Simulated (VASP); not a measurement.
Write the native input for VASP 6.6.1 that does the following.

| Item | Value |
| --- | --- |
| Task | single point |
| Functional | PBE |
| Potentials or basis | VASP PAW PBE potentials, release 64 (Ga_d, Zn, Na_pv) |
| Cutoff | 500 eV |
| k mesh | 4 × 4 × 2 |
| Occupations | fermi-dirac, width 0.0234 eV |
| Spin | no spin polarisation |
| Dipole correction | no |
| Further INCAR settings | ALGO = Normal; EDIFF = 1e-06; NBANDS = 50 |

The structure of Na6ZnGa2 lies in POSCAR:

```
Na6ZnGa2
1.0
    0.0000000000      5.3213120000      0.0000000000
    4.8985860000     -2.6606560000      0.0000000000
    1.2714930000      0.0000000000     -8.9676150000
Ga Zn Na
2 1 6
Direct
    0.1447400000      0.2894800000      0.7509700000
    0.8552600000      0.7105200000      0.2490300000
    0.0000000000      0.0000000000      0.0000000000
    0.4703000000      0.9406000000      0.7247000000
    0.5297000000      0.0594000000      0.2753000000
    0.2926000000      0.5852000000      0.0705000000
    0.7074000000      0.4148000000      0.9295000000
    0.1736000000      0.3472000000      0.4092000000
    0.8264000000      0.6528000000      0.5908000000
```

These files were run (other wordings do the same):

INCAR

```
SYSTEM = Na6ZnGa2
PREC = Accurate
ENCUT = 500
EDIFF = 1E-6
ISMEAR = -1
SIGMA = 0.0234
LREAL = .FALSE.
LASPH = .TRUE.
NELM = 120
ALGO = Normal
ISIF = 2
LWAVE = .FALSE.
LCHARG = .TRUE.
GGA = PE
LELF = .TRUE.
LVHAR = .TRUE.
NBANDS = 50
GGA_COMPAT = .FALSE.
```

KPOINTS

```
Automatic mesh
0
G
  4 4 2
  0 0 0
```

Potentials or basis: VASP PAW PBE potentials, release 64 (Ga_d, Zn, Na_pv).

The run is started by

```console
$ cat potpaw_PBE.64/Ga_d/POTCAR potpaw_PBE.64/Zn/POTCAR potpaw_PBE.64/Na_pv/POTCAR > POTCAR
$ mpirun -np 1 vasp_std > vasp.out
```

It gave:

```json
{"Pressure": "0.8 GPa", "Largest force": "0.149 eV/Å", "Band gap on the k mesh": "zero (bands 40 and 41 overlap by 0.69 eV)"}
```

It took 4.4 min on 1 thread of Intel Xeon 8481C, on a shared host, peak memory 0.4 GiB.
